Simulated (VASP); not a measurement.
Set up this calculation in VASP 6.6.1, as the native input.

| Property | Result |
| --- | --- |
| Task | single point |
| Functional | PBEsol |
| Potentials or basis | VASP PAW PBE potentials, release 64 (Ca_sv, F) |
| Cutoff | 600 eV |
| k mesh | 4 × 4 × 6 |
| Occupations | gaussian, width 0.01 eV |
| Spin | no spin polarisation |
| Dipole correction | no |
| Further INCAR settings | ALGO = Normal; EDIFF = 1e-06; NBANDS = 19 |

The structure of CaF2 lies in POSCAR:

```
CaF2
1.0
    3.7495730000      0.0000000000      0.0000000000
    0.0000000000      3.7495730000      0.0000000000
    0.0000000000      0.0000000000      3.0228940000
Ca F
1 2
Direct
    0.0000000000      0.0000000000      0.5000000000
    0.5000000000      0.0000000000      0.0000000000
    0.0000000000      0.5000000000      0.0000000000
```

The input as run:

INCAR

```
SYSTEM = CaF2
PREC     = Accurate       ! precision mode
ENCUT    = 600            ! plane-wave cutoff, eV
EDIFF    = 1E-6           ! SCF threshold, eV
ISMEAR   = 0              ! smearing method
SIGMA    = 0.01           ! smearing width, eV
LREAL    = .False.        ! projectors in reciprocal space
LASPH    = .True.         ! aspherical terms in the spheres
NELM     = 120            ! most SCF steps
ALGO     = Normal         ! electronic algorithm
ISIF     = 2              ! what is computed and relaxed
LWAVE    = .False.        ! write WAVECAR
LCHARG   = .False.        ! write CHGCAR
GGA      = PS             ! functional
NBANDS   = 19             ! bands
GGA_COMPAT= .False.
```

KPOINTS

```
Automatic mesh
0
Gamma
  4 4 6
  0 0 0
```

Potentials or basis: VASP PAW PBE potentials, release 64 (Ca_sv, F).

Launch:

```console
$ cat potpaw_PBE.64/Ca_sv/POTCAR potpaw_PBE.64/F/POTCAR > POTCAR
$ mpirun -np 1 vasp_std > vasp.out
```

It gave:

```yaml
Pressure: -3.7 GPa
Band_gap_on_the_k_mesh: 5.03 eV (least direct gap 5.63 eV)
```

Caveat: the cell stands under tension; the PAW data sets were made with another functional, which shifts forces and pressure a little.

Run time: 32 s on 1 thread of Intel Xeon 8259CL, on a shared host, peak memory 0.17 GiB.
